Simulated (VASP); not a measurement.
# TaS2 (r_r1.a) in VASP: single point with PBEsol+D4

Aim: the single point of TaS2 (r_r1.a) with PBEsol+D4.

All numbers are computed with VASP 6.6.1; they aren't measurements. Logs are shortened: lines on timing, memory, paths and dates and some standing lists are left out, and cuts for length are marked.

## (1) The cell of the first run

The cell holds a slab with vacuum, 3 atoms: a = 3.238 Å, b = 3.238 Å, c = 24.520 Å, α = 90.00°, β = 90.00°, γ = 120.00°.

## (2) Single point, PBEsol+D4

INCAR

```
PREC = Accurate ; ENCUT = 400
EDIFF = 1E-6 ; ISMEAR = 0
SIGMA = 0.04 ; LREAL = F
LASPH = T ; NELM = 120
ALGO = Normal ; ISIF = 2
LWAVE = F ; LCHARG = T
LDIPOL = T ; IDIPOL = 3
DIPOL = 0.5 0.5 0.378 ; GGA = PS
IVDW = 13 ; LELF = T
LVHAR = T ; LVACPOTAV = T
NBANDS = 18 ; GGA_COMPAT = F
NELMDL = -8
```

KPOINTS

```
regular mesh
0
Gamma
  12 12 1
```

POSCAR

```
TaS2
1.0
    3.2376259060      0.0000000000      0.0000000000
   -1.6188129530      2.8038662825      0.0000000000
    0.0000000000      0.0000000000     24.5200000000
S Ta
2 1
Direct
    0.6666666667      0.3333333333      0.3134689279
    0.6666666667      0.3333333333      0.4419803749
    0.3333333333      0.6666666667      0.3778221939
```

Potentials or basis: VASP PAW PBE potentials, release 64 (S, Ta_pv).

Run with:

```sh
cat potpaw_PBE.64/S/POTCAR potpaw_PBE.64/Ta_pv/POTCAR > POTCAR
mpirun -np 1 vasp_std > vasp.out
```

OUTCAR:

```text
PREC = Accurate
   ENCUT = 400
   EDIFF = 1E-6
   ISMEAR = 0
   LREAL = F
   LASPH = T
   NELM = 120
   ISIF = 2
   GGA = PS
   IVDW = 13
   NELMDL = -8

 ion  position               nearest neighbor table
   1  0.667  0.333  0.313-   3 2.45   3 2.45   3 2.45
   2  0.667  0.333  0.442-   3 2.44   3 2.44   3 2.44
   3  0.333  0.667  0.378-   2 2.44   2 2.44   2 2.44   1 2.45   1 2.45   1 2.45

  LATTYP: Found a hexagonal cell.
 ALAT       =     3.2376259060
 C/A-ratio  =     7.5734506431

  Lattice vectors:

 A1 = (   3.2376259060,   0.0000000000,   0.0000000000)
 A2 = (  -1.6188129530,   2.8038662825,   0.0000000000)
 A3 = (   0.0000000000,   0.0000000000,  24.5200000000)

Analysis of symmetry for initial positions (statically):
=====================================================================
 Subroutine PRICEL returns:
 Original cell was already a primitive cell.

 Routine SETGRP: Setting up the symmetry group for a
 hexagonal supercell.

 Subroutine GETGRP returns: Found  6 space group operations
 (whereof  6 operations were pure point group operations)
 out of a pool of 24 trial point group operations.

The static configuration has the point symmetry C_3v.

Analysis of symmetry for dynamics (positions and initial velocities):
=====================================================================
 Subroutine PRICEL returns:
 Original cell was already a primitive cell.

 Routine SETGRP: Setting up the symmetry group for a
 hexagonal supercell.

 Subroutine GETGRP returns: Found  6 space group operations
 (whereof  6 operations were pure point group operations)
 out of a pool of 24 trial point group operations.

The dynamic configuration has the point symmetry C_3v.

 Subroutine INISYM returns: Found  6 space group operations
 (whereof  6 operations are pure point group operations),
 and found     1 'primitive' translations

----------------------------------------------------------------------------------------

                                     Primitive cell

  volume of cell :     222.5894

  direct lattice vectors                    reciprocal lattice vectors
     3.237625906  0.000000000  0.000000000     0.308868297  0.178325194  0.000000000
    -1.618812953  2.803866283  0.000000000     0.000000000  0.356650389  0.000000000
     0.000000000  0.000000000 24.520000000     0.000000000  0.000000000  0.040783034

  length of vectors
     3.237625906  3.237625906 24.520000000     0.356650389  0.356650389  0.040783034

  position of ions in fractional coordinates (direct lattice)
     0.666666667  0.333333333  0.313468928
     0.666666667  0.333333333  0.441980375
     0.333333333  0.666666667  0.377822194

  ion indices of the primitive-cell ions
   primitive index   ion index
                 1           1
                 2           2
                 3           3

----------------------------------------------------------------------------------------

 KPOINTS: regular mesh

Automatic generation of k-mesh.
 Grid dimensions read from file:
 generate k-points for:   12   12    1

 Generating k-lattice:

  Cartesian coordinates                     Fractional coordinates (reciprocal lattice)
     0.025739025  0.014860433  0.000000000     0.083333333  0.000000000  0.000000000
     0.000000000  0.029720866  0.000000000     0.000000000  0.083333333  0.000000000
     0.000000000  0.000000000  0.040783034     0.000000000  0.000000000  1.000000000

  Length of vectors
     0.029720866  0.029720866  0.040783034

  Shift w.r.t. Gamma in fractional coordinates (k-lattice)
     0.000000000  0.000000000  0.000000000

 Subroutine IBZKPT returns following result:
 ===========================================

 Found     19 irreducible k-points:

 Following reciprocal coordinates:
            Coordinates               Weight
  0.000000  0.000000  0.000000      1.000000
  0.083333 -0.000000  0.000000      6.000000
  0.166667  0.000000  0.000000      6.000000
  0.250000  0.000000  0.000000      6.000000
  0.333333  0.000000  0.000000      6.000000
  0.416667  0.000000  0.000000      6.000000
[... 11 lines left out ...]
  0.333333  0.250000  0.000000     12.000000
  0.333333  0.333333  0.000000      2.000000
   k-points           NKPTS =     19   k-points in BZ     NKDIM =     19   number of bands    NBANDS=     18
   number of dos      NEDOS =    301   number of ions     NIONS =      3
   total plane-waves  NPLWV =  92160
   dimension x,y,z NGX =    24 NGY =   24 NGZ =  160
   dimension x,y,z NGXF=    48 NGYF=   48 NGZF=  320
   ions per type =               2   1
   NGX,Y,Z   is equivalent  to a cutoff of  12.32, 12.32, 10.85 a.u.
   NGXF,Y,Z  is equivalent  to a cutoff of  24.65, 24.65, 21.70 a.u.
 SYSTEM =  unknown system
   PREC   = accura    normal or accurate (medium, high low for compatibility)
   ISTART =      0    job   : 0-new  1-cont  2-samecut
   ICHARG =      2    charge: 1-file 2-atom 10-const
   ISPIN  =      1    spin polarized calculation?
   LNONCOLLINEAR =      F non collinear calculations
   LSORBIT =      F    spin-orbit coupling
   LASPH  =      T    aspherical Exc in radial PAW
   ENCUT  =  400.0 eV  29.40 Ry    5.42 a.u.   5.28  5.28 39.99*2*pi/ulx,y,z
   NELM   =    120;   NELMIN=  2; NELMDL= -8     # of ELM steps
   EDIFF  = 0.1E-05   stopping-criterion for ELM
   LREAL  =      F    real-space projection
[... 7 lines left out ...]
   TEBEG  =    0.0;   TEEND  =   0.0 temperature during run
   PSTRESS=    0.0 pullay stress
   NELECT =      23.0000    total number of electrons
   NUPDOWN=      -1.0000    fix difference up-down
   EMIN   =  10.00;   EMAX   =-10.00  energy-range for DOS
   EFERMI =   0.00;   METHOD = LEGACY
   ISMEAR =     0;   SIGMA  =   0.04  broadening in eV -4-tet -1-fermi 0-gaus
   EFERMI_NEDOS =   21; number of points for ismear=-14 and -15
   IALGO  =     38    algorithm
   IMIX   =      4    mixing-type and parameters
     AMIX     =   0.40;   BMIX     =  1.00
     AMIX_MAG =   1.60;   BMIX_MAG =  1.00
  volume/ion in A,a.u.               =      74.20       500.70
  Fermi-wavevector in a.u.,A,eV,Ry     =   0.768215  1.451715  8.029531  0.590154
  Thomas-Fermi vector in A             =   1.868939
   LORBIT       =      0    0 simple, 1 ext, 2 COOP (PROOUT), +10 PAW based schemes
   GGA     = PS    functional components
   LHFCALC =     F    Hartree Fock is set to
   AEXX    =    0.0000 exact exchange contribution
   IVDW    =    13    specifies the selected vdW correction
   LEPSILON=     F    determine dielectric tensor
   LRPA    =     F    only Hartree local field effects (RPA)
 non-spin polarized calculation
 Gauss-broadening in eV      SIGMA  =   0.04
  energy-cutoff  :      400.00
  volume of cell :      222.59
 maximum number of plane-waves:      4069
 NGX is ok and might be reduce to    24
   NGX = 11   NGY = 11   NGZ = 79

 dipolmoment           0.000000      0.000000      0.000238 electrons x Angstroem

 number of electron      23.0000004 magnetization

 dipolmoment           0.000000      0.000000     -0.000576 electrons x Angstroem

 Free energy of the ion-electron system (eV)
  ---------------------------------------------------
  ext. energy  EPLUGINS =         0.00000000
  ---------------------------------------------------
  free energy    TOTEN  =       -24.56189063 eV

  energy without entropy =      -24.55995193  energy(sigma->0) =      -24.56092128

 E-fermi :  -3.2259     XC(G=0):  -3.0906

 val. band max:       -3.2485762281   @ k =   0.2500   0.0000   0.0000
 cond. band min:      -3.0929621993   @ k =   0.3333   0.1667   0.0000
 fundamental gap:      0.1556140288
 Fermi energy:        -3.2258855627

 k-point     1 :       0.0000    0.0000    0.0000
  band No.  band energies     occupation
      1     -37.4625      2.00000
      2     -37.2758      2.00000
      3     -37.2758      2.00000
      4     -17.4039      2.00000
      5     -15.7774      2.00000
      6      -9.0257      2.00000
[... 10 lines left out ...]
     17       1.8928      0.00000
     18       2.4788      0.00000

 k-point     2 :       0.0833   -0.0000    0.0000
  band No.  band energies     occupation
      1     -37.4571      2.00000
      2     -37.3042      2.00000
      3     -37.2822      2.00000
      4     -17.2921      2.00000
      5     -15.7422      2.00000
      6      -8.8910      2.00000
[... 10 lines left out ...]
     17       2.3107      0.00000
     18       2.6150      0.00000

 k-point     3 :       0.1667    0.0000    0.0000
  band No.  band energies     occupation
      1     -37.4423      2.00000
      2     -37.3811      2.00000
      3     -37.2997      2.00000
      4     -16.9754      2.00000
      5     -15.6424      2.00000
      6      -8.5264      2.00000
[... 10 lines left out ...]
     17       2.8915      0.00000
     18       3.0049      0.00000

 k-point     4 :       0.2500    0.0000    0.0000
  band No.  band energies     occupation
      1     -37.4842      2.00000
      2     -37.4220      2.00000
      3     -37.3235      2.00000
      4     -16.5095      2.00000
      5     -15.4966      2.00000
      6      -8.1456      2.00000
[... 270 lines left out ...]
      4     -15.4089      2.00000
      5     -15.1368      2.00000
      6      -8.3529      2.00000
[... 10 lines left out ...]
     17       4.1544      0.00000
     18       5.1208      0.00000

 k-point    18 :       0.3333    0.2500    0.0000
  band No.  band energies     occupation
      1     -37.6147      2.00000
      2     -37.4899      2.00000
      3     -37.3737      2.00000
      4     -15.1737      2.00000
      5     -15.0547      2.00000
      6      -8.3190      2.00000
[... 10 lines left out ...]
     17       3.6907      0.00000
     18       4.9841      0.00000

 k-point    19 :       0.3333    0.3333    0.0000
  band No.  band energies     occupation
      1     -37.5837      2.00000
      2     -37.5380      2.00000
      3     -37.3709      2.00000
      4     -15.0884      2.00000
      5     -15.0193      2.00000
      6      -8.3727      2.00000
[... 10 lines left out ...]
     17       3.9623      0.00000
     18       4.4003      0.00000

------------------------ aborting loop because EDIFF is reached ----------------------------------------

  DFT-D4 for vdW energy calculation

  Edisp (eV):   -0.38000

  FORCE on cell =-STRESS in cart. coord.  units (eV):
  Direction    XX          YY          ZZ          XY          YZ          ZX
  --------------------------------------------------------------------------------------
  -------------------------------------------------------------------------------------
  Total       1.49886     1.49886     0.00298     0.00000     0.00000    -0.00000
  in kB      10.78864    10.78864     0.02145     0.00000     0.00000    -0.00000
  external pressure =        7.20 kB  Pullay stress =        0.00 kB

 VOLUME and BASIS-vectors are now :
 -----------------------------------------------------------------------------
  energy-cutoff  :      400.00
  volume of cell :      222.59
      direct lattice vectors                 reciprocal lattice vectors
     3.237625906  0.000000000  0.000000000     0.308868297  0.178325194  0.000000000
    -1.618812953  2.803866283  0.000000000     0.000000000  0.356650389  0.000000000
     0.000000000  0.000000000 24.520000000     0.000000000  0.000000000  0.040783034

 POSITION                                       TOTAL-FORCE (eV/Angst)
 -----------------------------------------------------------------------------------
      1.61881      0.93462      7.68626        -0.000000     -0.000000      0.022909
      1.61881      0.93462     10.83736        -0.000000      0.000000      0.037705
     -0.00000      1.86924      9.26420         0.000000     -0.000000     -0.060614
 -----------------------------------------------------------------------------------
    total drift:                               -0.000000      0.000000     -0.000296

  FREE ENERGIE OF THE ION-ELECTRON SYSTEM (eV)
  ---------------------------------------------------
  free  energy   TOTEN  =       -24.9418859224 eV

  energy  without entropy=      -24.9399472171  energy(sigma->0) =      -24.94091657

 vacuum level on the upper side and lower side of the slab         2.703         2.715
```

Wall time 83 s (1 thread of Intel Xeon Platinum 8259CL at 2.50GHz (Skylake/Cascade Lake), shared host); peak memory 0.28 GiB.

What came out:

* Free energy: -24.9419 eV
* Largest force: 0.061 eV/Å
* Dispersion energy per atom: -0.127 eV

Forces in eV/Å, atoms in the order of the input:
```
S    0.000  0.000  0.023
S    0.000  0.000  0.038
Ta   0.000  0.000 -0.061
```

Caveat: the PAW data sets were made with another functional, which shifts forces and pressure a little; spin-orbit coupling is left out, which moves the levels of the heavy elements.
